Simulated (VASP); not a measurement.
# ZnO (Cmc2_1) in VASP: notebook

Runs on ZnO. Level: PBEsol. Tasks: single point.

All numbers are computed with VASP 6.6.1; they aren't measurements. Logs are shortened: lines on timing, memory, paths and dates and some standing lists are left out, and cuts for length are marked.

### 1 The cell of the first run

Symmetry: Cmc2_1, No. 36, orthorhombic system. The conventional cell has a = 3.243 Å, b = 5.600 Å, c = 5.193 Å, α = 90.00°, β = 90.00°, γ = 90.00°. Zn (site symmetry m) has 4 O at 1.96 to 1.98 Å within 2.6 Å. Within 2.6 Å of O (site symmetry m) lie 4 Zn at 1.96 to 1.98 Å.

### 2 Single point, PBEsol

File INCAR:

```
ALGO = Normal ; EDIFF = 1E-6
ENCUT = 600 ; GGA = PS
GGA_COMPAT = F ; ISIF = 2
ISMEAR = 0 ; LASPH = T
LCHARG = T ; LELF = T
LREAL = F ; LVHAR = T
LWAVE = F ; NBANDS = 46
NELM = 120 ; PREC = Accurate
SIGMA = 0.1
```

File KPOINTS:

```
k-points
0
Gamma
  6 4 4
```

File POSCAR:

```
ZnO
1.0
    3.2429241222      0.0000000000      0.0000000000
    0.0000000000      5.1928495591      0.0000000000
    0.0000000000      0.0000000000      5.5997565155
Zn O
4 4
Direct
    0.5000000000      0.0000000000      0.0000000000
    1.0000000000      0.5000000000      0.1666653000
    1.0000000000      0.0000000000      0.4999960000
    0.5000000000      0.5000000000      0.6666614000
    0.5000000000      0.6230000000      0.0000000000
    1.0000000000      0.1230000000      0.1666653000
    1.0000000000      0.6230000000      0.4999960000
    0.5000000000      0.1230000000      0.6666614000
```

Potentials or basis: VASP PAW PBE potentials, release 64 (Zn, O).

The run is started by

```
> cat potpaw_PBE.64/Zn/POTCAR potpaw_PBE.64/O/POTCAR > POTCAR
> mpirun -np 1 vasp_std > vasp.out
```

OUTCAR:

```text
EDIFF = 1E-6
   ENCUT = 600
   GGA = PS
   ISIF = 2
   ISMEAR = 0
   LASPH = T
   LREAL = F
   NELM = 120
   PREC = Accurate

 ion  position               nearest neighbor table
   1  0.500  0.000  0.000-   5 1.96   8 1.97   6 1.98   6 1.98
   2  0.000  0.500  0.167-   6 1.96   7 1.97   5 1.98   5 1.98
   3  0.000  0.000  0.500-   7 1.96   6 1.97   8 1.98   8 1.98
   4  0.500  0.500  0.667-   8 1.96   5 1.97   7 1.98   7 1.98
   5  0.500  0.623  0.000-   1 1.96   4 1.97   2 1.98   2 1.98
   6  0.000  0.123  0.167-   2 1.96   3 1.97   1 1.98   1 1.98
   7  0.000  0.623  0.500-   3 1.96   2 1.97   4 1.98   4 1.98
   8  0.500  0.123  0.667-   4 1.96   1 1.97   3 1.98   3 1.98

  LATTYP: Found a simple orthorhombic cell.
 ALAT       =     3.2429241222
 B/A-ratio  =     1.6012861737
 C/A-ratio  =     1.7267614981

  Lattice vectors:

 A1 = (   3.2429241222,   0.0000000000,   0.0000000000)
 A2 = (   0.0000000000,   5.1928495591,   0.0000000000)
 A3 = (   0.0000000000,   0.0000000000,   5.5997565155)

Analysis of symmetry for initial positions (statically):
=====================================================================
 Subroutine PRICEL returns following result:

  LATTYP: Found a simple monoclinic cell.
 ALAT       =     3.2354801877
 B/A-ratio  =     1.6049702850
 C/A-ratio  =     1.0000119817
 COS(beta)  =    -0.4977026515

  Lattice vectors:

 A1 = (   1.6214620611,   0.0000000000,  -2.7998558587)
 A2 = (   0.0000000000,   5.1928495591,   0.0000000000)
 A3 = (   1.6214620611,   0.0000000000,   2.7999006568)

   2 primitive cells build up your supercell.

 Routine SETGRP: Setting up the symmetry group for a
 simple orthorhombic supercell.

 Subroutine GETGRP returns: Found  4 space group operations
 (whereof  2 operations were pure point group operations)
 out of a pool of  8 trial point group operations.

The static configuration has the point symmetry C_1h.
 The point group associated with its full space group is C_2v.

Analysis of symmetry for dynamics (positions and initial velocities):
=====================================================================
 Subroutine PRICEL returns following result:

  LATTYP: Found a simple monoclinic cell.
 ALAT       =     3.2354801877
 B/A-ratio  =     1.6049702850
 C/A-ratio  =     1.0000119817
 COS(beta)  =    -0.4977026515

  Lattice vectors:

 A1 = (   1.6214620611,   0.0000000000,  -2.7998558587)
 A2 = (   0.0000000000,   5.1928495591,   0.0000000000)
 A3 = (   1.6214620611,   0.0000000000,   2.7999006568)

   2 primitive cells build up your supercell.

 Routine SETGRP: Setting up the symmetry group for a
 simple orthorhombic supercell.

 Subroutine GETGRP returns: Found  4 space group operations
 (whereof  2 operations were pure point group operations)
 out of a pool of  8 trial point group operations.

The dynamic configuration has the point symmetry C_1h.
 The point group associated with its full space group is C_2v.

 Subroutine INISYM returns: Found  4 space group operations
 (whereof  2 operations are pure point group operations),
 and found     2 'primitive' translations

----------------------------------------------------------------------------------------

                                     Primitive cell

  volume of cell :      47.1500

  direct lattice vectors                    reciprocal lattice vectors
     1.621462061  0.000000000 -2.799855859     0.308366142  0.000000000 -0.178579193
     0.000000000  5.192849559  0.000000000     0.000000000  0.192572496  0.000000000
     1.621462061  0.000000000  2.799900657     0.308361208  0.000000000  0.178579193

  length of vectors
     3.235480188  5.192849559  3.235518954     0.356342820  0.192572496  0.356338551

  position of ions in fractional coordinates (direct lattice)
     0.500004000  0.000000000  0.499996000
     0.833342600  0.500000000  0.166657400
     0.500004000  0.623000000  0.499996000
     0.833342600  0.123000000  0.166657400

  ion indices of the primitive-cell ions
   primitive index   ion index
                 1           1
                 2           4
                 3           5
                 4           8

----------------------------------------------------------------------------------------

 KPOINTS: k-points

Automatic generation of k-mesh.
 Grid dimensions read from file:
 generate k-points for:    6    4    4

 Generating k-lattice:

  Cartesian coordinates                     Fractional coordinates (reciprocal lattice)
     0.051393946  0.000000000  0.000000000     0.166666667  0.000000000  0.000000000
     0.000000000  0.048143124  0.000000000     0.000000000  0.250000000  0.000000000
     0.000000000  0.000000000  0.044644798     0.000000000  0.000000000  0.250000000

  Length of vectors
     0.051393946  0.048143124  0.044644798

  Shift w.r.t. Gamma in fractional coordinates (k-lattice)
     0.000000000  0.000000000  0.000000000

 Subroutine IBZKPT returns following result:
 ===========================================

 Found     36 irreducible k-points:

 Following reciprocal coordinates:
            Coordinates               Weight
  0.000000  0.000000  0.000000      1.000000
  0.166667  0.000000  0.000000      2.000000
  0.333333  0.000000  0.000000      2.000000
  0.500000  0.000000  0.000000      1.000000
  0.000000  0.250000  0.000000      2.000000
  0.166667  0.250000  0.000000      4.000000
[... 16 lines left out ...]
  0.333333  0.500000  0.250000      4.000000
  0.500000  0.500000  0.250000      2.000000
 [... further k-points ...]
   k-points           NKPTS =     36   k-points in BZ     NKDIM =     36   number of bands    NBANDS=     46
   number of dos      NEDOS =    301   number of ions     NIONS =      8
   total plane-waves  NPLWV =  56448
   dimension x,y,z NGX =    28 NGY =   42 NGZ =   48
   dimension x,y,z NGXF=    56 NGYF=   84 NGZF=   96
   ions per type =               4   4
   NGX,Y,Z   is equivalent  to a cutoff of  14.35, 13.45, 14.25 a.u.
   NGXF,Y,Z  is equivalent  to a cutoff of  28.71, 26.89, 28.50 a.u.
 SYSTEM =  unknown system
   PREC   = accura    normal or accurate (medium, high low for compatibility)
   ISTART =      0    job   : 0-new  1-cont  2-samecut
   ICHARG =      2    charge: 1-file 2-atom 10-const
   ISPIN  =      1    spin polarized calculation?
   LNONCOLLINEAR =      F non collinear calculations
   LSORBIT =      F    spin-orbit coupling
   LASPH  =      T    aspherical Exc in radial PAW
   ENCUT  =  600.0 eV  44.10 Ry    6.64 a.u.   6.48 10.37 11.18*2*pi/ulx,y,z
   NELM   =    120;   NELMIN=  2; NELMDL= -5     # of ELM steps
   EDIFF  = 0.1E-05   stopping-criterion for ELM
   LREAL  =      F    real-space projection
   EDIFFG = 0.1E-04   stopping-criterion for IOM
   NSW    =      0    number of steps for IOM
   IBRION =     -1    ionic relax: 0-MD 1-quasi-New 2-CG
   NFREE  =      0    steps in history (QN), initial steepest desc. (CG)
   ISIF   =      2    stress and relaxation
   ISYM   =      2    0-nonsym 1-usesym 2-fastsym
   POTIM  = 0.5000    time-step for ionic-motion
   TEBEG  =    0.0;   TEEND  =   0.0 temperature during run
   PSTRESS=    0.0 pullay stress
   NELECT =      72.0000    total number of electrons
   NUPDOWN=      -1.0000    fix difference up-down
   EMIN   =  10.00;   EMAX   =-10.00  energy-range for DOS
   EFERMI =   0.00;   METHOD = LEGACY
   ISMEAR =     0;   SIGMA  =   0.10  broadening in eV -4-tet -1-fermi 0-gaus
   EFERMI_NEDOS =   21; number of points for ismear=-14 and -15
   IALGO  =     38    algorithm
   IMIX   =      4    mixing-type and parameters
     AMIX     =   0.40;   BMIX     =  1.00
     AMIX_MAG =   1.60;   BMIX_MAG =  1.00
  volume/ion in A,a.u.               =      11.79        79.55
  Fermi-wavevector in a.u.,A,eV,Ry     =   1.496288  2.827574 30.461769  2.238877
  Thomas-Fermi vector in A             =   2.608323
   LORBIT       =      0    0 simple, 1 ext, 2 COOP (PROOUT), +10 PAW based schemes
   GGA     = PS    functional components
   LHFCALC =     F    Hartree Fock is set to
   AEXX    =    0.0000 exact exchange contribution
   IVDW    =     0    specifies the selected vdW correction
   LEPSILON=     F    determine dielectric tensor
   LRPA    =     F    only Hartree local field effects (RPA)
 non-spin polarized calculation
 Gauss-broadening in eV      SIGMA  =   0.10
  energy-cutoff  :      600.00
  volume of cell :       94.30
 maximum number of plane-waves:      3174
 NGX is ok and might be reduce to    28
   NGX = 13   NGY = 21   NGZ = 23

 number of electron      72.0000051 magnetization

 Free energy of the ion-electron system (eV)
  ---------------------------------------------------
  ext. energy  EPLUGINS =         0.00000000
  ---------------------------------------------------
  free energy    TOTEN  =       -38.82007704 eV

  energy without entropy =      -38.82007703  energy(sigma->0) =      -38.82007703

 E-fermi :   1.4853     XC(G=0): -11.2361

 val. band max:        1.1348491288   @ k =   0.0000   0.0000   0.0000
 cond. band min:       1.8298220753   @ k =   0.0000   0.0000   0.0000
 fundamental gap:      0.6949729464
 Fermi energy:         1.4852555862

 k-point     1 :       0.0000    0.0000    0.0000
  band No.  band energies     occupation
      1     -16.9843      2.00000
      2     -16.2657      2.00000
      3     -16.2173      2.00000
      4     -16.0332      2.00000
      5      -4.8873      2.00000
      6      -4.6999      2.00000
[... 38 lines left out ...]
     45      13.4696      0.00000
     46      13.8898      0.00000

 k-point     2 :       0.1667    0.0000    0.0000
  band No.  band energies     occupation
      1     -16.8688      2.00000
      2     -16.2106      2.00000
      3     -16.1684      2.00000
      4     -16.0389      2.00000
      5      -4.7751      2.00000
      6      -4.7301      2.00000
[... 1070 lines left out ...]
 k-point    24 :       0.5000    0.5000    0.2500
  band No.  band energies     occupation
      1     -16.1445      2.00000
      2     -16.1445      2.00000
      3     -16.1438      2.00000
      4     -16.1438      2.00000
      5      -5.0132      2.00000
      6      -5.0132      2.00000
[... 38 lines left out ...]
     45      11.6772      0.00000
     46      11.6773      0.00000

 [... further k-points ...]

------------------------ aborting loop because EDIFF is reached ----------------------------------------

  FORCE on cell =-STRESS in cart. coord.  units (eV):
  Direction    XX          YY          ZZ          XY          YZ          ZX
  --------------------------------------------------------------------------------------
  -------------------------------------------------------------------------------------
  Total       -0.2490417      1.4074424      0.0566388      0.0000000      0.0000000      0.0000000
  in kB       -4.2312730     23.9127515      0.9623053      0.0000000      0.0000000      0.0000000
  external PRESSURE =       6.8812613 kB  Pullay stress =       0.0000000 kB

 VOLUME and BASIS-vectors are now :
 -----------------------------------------------------------------------------
  energy-cutoff  :      600.00
  volume of cell :       94.30
      direct lattice vectors                 reciprocal lattice vectors
     3.242924122  0.000000000  0.000000000     0.308363675  0.000000000  0.000000000
     0.000000000  5.192849559  0.000000000     0.000000000  0.192572496  0.000000000
     0.000000000  0.000000000  5.599756516     0.000000000  0.000000000  0.178579193

 POSITION                                       TOTAL-FORCE (eV/Angst)
 -----------------------------------------------------------------------------------
      1.62146      0.00000      0.00000        -0.000000      0.134341      0.021048
      0.00000      2.59642      0.93329         0.000000      0.134341     -0.021048
      0.00000      0.00000      2.79986         0.000000      0.134341      0.021048
      1.62146      2.59642      3.73314        -0.000000      0.134341     -0.021048
      1.62146      3.23515      0.00000         0.000000     -0.134341      0.024326
      0.00000      0.63872      0.93329         0.000000     -0.134341     -0.024326
      0.00000      3.23515      2.79986         0.000000     -0.134341      0.024326
      1.62146      0.63872      3.73314         0.000000     -0.134341     -0.024326
 -----------------------------------------------------------------------------------
    total drift:                                0.000000      0.001767     -0.000668

  FREE ENERGIE OF THE ION-ELECTRON SYSTEM (eV)
  ---------------------------------------------------
  free  energy   TOTEN  =       -38.8200770373 eV

  energy  without entropy=      -38.8200770290  energy(sigma->0) =      -38.82007703
```

Run time: 5.1 min. Hardware: 1 thread of Oxide Virtual Turin-like, shared host; peak memory 0.27 GiB.

Results:

| Property | Result |
| --- | --- |
| Free energy | -38.8201 eV |
| Pressure | 0.7 GPa |
| Largest force | 0.137 eV/Å |
| Band gap on the k mesh | 0.69 eV |

Forces in eV/Å, atoms in the order of the input:
```
Zn   0.000  0.134  0.021
Zn   0.000  0.134 -0.021
Zn   0.000  0.134  0.021
Zn   0.000  0.134 -0.021
O    0.000 -0.134  0.024
O    0.000 -0.134 -0.024
O    0.000 -0.134  0.024
O    0.000 -0.134 -0.024
```

Levels at points of the mesh, in eV from the valence-band top:
```tsv
k point	band 32	band 33	band 34	band 35	band 36	band 37	band 38	band 39	band 40	band 41
(0.00, 0.00, 0.00)	-0.85	-0.84	-0.07	-0.01	0.00	0.70	5.15	5.71	6.70	7.47
(0.50, 0.00, 0.00)	-2.75	-1.30	-1.30	-1.27	-1.27	5.81	5.81	7.53	7.53	8.38
(0.00, 0.50, 0.00)	-1.39	-0.43	-0.43	-0.42	-0.42	3.39	3.39	5.58	5.58	8.40
(0.50, 0.50, 0.00)	-2.23	-1.30	-1.30	-1.30	-1.30	6.37	6.37	6.37	6.37	8.72
(0.00, 0.00, 0.50)	-1.57	-0.51	-0.51	-0.40	-0.40	3.19	3.19	6.98	6.98	8.06
(0.50, 0.00, 0.50)	-2.33	-1.33	-1.33	-0.82	-0.82	5.72	5.72	6.71	6.71	7.46
(0.00, 0.50, 0.50)	-1.34	-0.97	-0.97	-0.97	-0.97	4.70	4.70	4.70	4.70	9.37
(0.50, 0.50, 0.50)	-1.53	-1.40	-1.40	-1.40	-1.40	5.59	5.59	5.59	5.59	8.38
```

Caveat: semilocal functionals underestimate gaps, and a narrow one can read as zero; the PAW data sets were made with another functional, which shifts forces and pressure a little.

### 3 Single point, PBEsol

File INCAR:

```
PREC = Accurate ; ENCUT = 600
EDIFF = 1E-6 ; ISMEAR = 0
SIGMA = 0.02 ; LREAL = F
LASPH = T ; NELM = 120
ALGO = Normal ; ISIF = 2
LWAVE = F ; LCHARG = F
GGA = PS ; NBANDS = 46
GGA_COMPAT = F
```

File KPOINTS:

```
Automatic mesh
0
Gamma
  8 6 6
```

File POSCAR:

```
ZnO
1.0
    3.2429241222      0.0000000000      0.0000000000
    0.0000000000      5.1928495591      0.0000000000
    0.0000000000      0.0000000000      5.5964857093
Zn O
4 4
Direct
    0.5000000000      0.0017890182      0.0001580942
    1.0000000000      0.5017890182      0.1665085725
    1.0000000000      0.0017890182      0.5001580942
    0.5000000000      0.5017890182      0.6665085725
    0.5000000000      0.6212109818      0.0004602917
    1.0000000000      0.1212109818      0.1662063750
    1.0000000000      0.6212109818      0.5004602917
    0.5000000000      0.1212109818      0.6662063750
```

Potentials or basis: VASP PAW PBE potentials, release 64 (Zn, O).

The run is started by

```
> cat potpaw_PBE.64/Zn/POTCAR potpaw_PBE.64/O/POTCAR > POTCAR
> mpirun -np 1 vasp_std > vasp.out
```

It took 9.5 min on 1 thread of Oxide Virtual Turin-like, shared host; peak memory 0.39 GiB.

It converged, with:

```
Free energy            : -38.8275 eV
Pressure               : 0.7 GPa
Band gap on the k mesh : 0.69 eV
```

Stress tensor (GPa, compression positive):
```
0.39 0.00 0.00
0.00 1.19 0.00
0.00 0.00 0.66
```

Levels at points of the mesh, in eV from the valence-band top:
```csv
k point,band 32,band 33,band 34,band 35,band 36,band 37,band 38,band 39,band 40,band 41
"(0.00, 0.00, 0.00)",-0.83,-0.81,-0.10,-0.01,0.00,0.69,5.13,5.71,6.70,7.47
"(0.50, 0.00, 0.00)",-2.74,-1.35,-1.35,-1.27,-1.27,5.81,5.81,7.57,7.57,8.39
"(0.00, 0.50, 0.00)",-1.39,-0.41,-0.41,-0.40,-0.40,3.39,3.39,5.59,5.59,8.40
"(0.50, 0.50, 0.00)",-2.26,-1.30,-1.30,-1.30,-1.30,6.37,6.37,6.37,6.37,8.73
"(0.00, 0.00, 0.50)",-1.55,-0.52,-0.52,-0.42,-0.42,3.19,3.19,6.97,6.97,8.03
"(0.50, 0.00, 0.50)",-2.33,-1.32,-1.32,-0.87,-0.87,5.73,5.73,6.72,6.72,7.48
"(0.00, 0.50, 0.50)",-1.34,-0.97,-0.97,-0.97,-0.97,4.70,4.70,4.70,4.70,9.37
"(0.50, 0.50, 0.50)",-1.55,-1.39,-1.39,-1.39,-1.39,5.59,5.59,5.59,5.59,8.39
```

Caveat: semilocal functionals underestimate gaps, and a narrow one can read as zero; the PAW data sets were made with another functional, which shifts forces and pressure a little.

(Part 1 of 2 ends here.)
